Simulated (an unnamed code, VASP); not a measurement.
## Ba3Cd in VASP and in the unnamed code

Contents of INCAR:

```
PREC = Accurate
ENCUT = 630
EDIFF = 1E-7
ISMEAR = 0
SIGMA = 0.1
LREAL = False
LASPH = True
NELM = 120
ALGO = Normal
ISIF = 3
LWAVE = False
LCHARG = False
GGA = PE
IBRION = 2
NSW = 90
EDIFFG = -0.04
GGA_COMPAT = False
NELMIN = 4
```

The input KPOINTS:

```
Automatic mesh
0
Gamma
  4 4 4
```

POSCAR

```
Ba3Cd
1.0
    5.1139096113      0.0000000000      0.0000000000
    0.0000000000      5.1139096113      0.0000000000
    0.0000000000      0.0000000000      5.1139096113
Ba Cd
3 1
Direct
    0.0000000000      0.5000000000      0.5000000000
    0.5000000000      0.0000000000      0.5000000000
    0.5000000000      0.5000000000      0.0000000000
    0.0000000000      0.0000000000      0.0000000000
```

Input for the unnamed code:

```yaml
crystal:
  lattice:
    - [5.1139096113, 0.0, 0.0]
    - [0.0, 5.1139096113, 0.0]
    - [0.0, 0.0, 5.1139096113]
  atoms:
    - { symbol: Ba, position: [0.0, 0.5, 0.5] }
    - { symbol: Ba, position: [0.5, 0.0, 0.5] }
    - { symbol: Ba, position: [0.5, 0.5, 0.0] }
    - { symbol: Cd, position: [0.0, 0.0, 0.0] }
basis:
  ecutwfc: 420
kpoints:
  mp_grid: { grid: [4, 4, 4] }
hamiltonian:
  xc: pbe
scf:
  occupations: { method: gaussian, width: 0.1 }
  lower_state_search: "off"
output:
  forces: true
  stress: true
  eigenvalues: true
relax:
  adjacent_minimum: "off"
  f_tol: 0.04
  max_steps: 70
  cell: { stress_tol: 0.4 }
```

Alike in both runs: task relaxation of cell and atoms; functional PBE; k mesh 4 × 4 × 4; occupations gaussian, width 0.1 eV; no spin polarisation.

|  | VASP | unnamed code |
| --- | --- | --- |
| version | VASP 6.6.1 | unnamed code |
| potentials or method | VASP PAW PBE potentials, release 64 (Ba_sv, Cd_sv_GW) | scalar-relativistic, plane waves, PAW |
| plane-wave cutoff (eV) | 630 | 420 |
| valence electrons in the cell | 50 | 50 |

VASP gave:

- gap on the k mesh at the Fermi level, each at its own relaxed structure (eV): none
- relaxed volume (Å³/atom): 47.10
- relaxed length of the cell vector where the two differ most in proportion (Å): 5.733

Q: What did the unnamed code give for the same quantities?

A: gap on the k mesh at the Fermi level, each at its own relaxed structure (eV): none; relaxed volume (Å³/atom): 46.88; relaxed length of the cell vector where the two differ most in proportion (Å): 5.724.

A gap of «none» marks a metal or a gap that the smearing closes.

Spin-orbit coupling is off throughout. Noted on VASP's run: the volume moved by over 15 %.

Cost of the runs:

|  | VASP | unnamed code |
| --- | --- | --- |
| wall time | not given | 19 s |
| run on | 1 core | 1 thread |
| processor | Intel Xeon Platinum 8259CL (Skylake/Cascade Lake) | Arm Neoverse V1 |
| launch command | `mpirun -np 1 vasp_std > vasp.out` | `dft run input.yaml --threads 1 --pin off --max-ram 2560MiB --backend cpu --events-out ev --progress --plain --runs-dir out` |

Each time is that of a single run on a host shared with other jobs, which can slow it. The unnamed code's time covers its whole relaxation, of 5 steps. The unnamed code was a development build.
